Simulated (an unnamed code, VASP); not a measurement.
# ZnO in VASP and in the unnamed code

```xyz
4
Lattice="3.2547 0.0000 0.0000 -1.6274 2.8187 0.0000 0.0000 0.0000 5.2144" Properties=species:S:1:pos:R:3 pbc="T T T"
Zn   -0.0252    1.9175    2.5853
Zn    1.6319    0.9587    0.0305
O     1.5924    0.9449    2.0299
O     0.0200    1.8269    4.5709
```

Alike in both runs: task single point; functional r2SCAN; k mesh 6 × 6 × 4; no spin polarisation.

```csv
,VASP,unnamed code
version,VASP 6.6.1,unnamed code
potentials or method,"VASP PAW PBE potentials, release 64 (Zn, O), cutoff 520 eV","plane waves, PAW"
occupations,"gaussian, width 0.01 eV",fixed
valence electrons in the cell,36,36
```

```tsv
	VASP	unnamed code	unnamed code less VASP
pressure (GPa)	-0.7	-1.6	-0.98
traceless stress, the component that is largest in VASP (GPa)	-1.37	-1.29	+0.083
rms of the force components (eV/Å)	0.320	0.310	-0.0097
```

VASP's potentials were made for PBE, not for r2SCAN. Atom by atom the forces differ by 0.016 eV/Å (rms over components). The unnamed code's warnings: stress scf threshold loose.
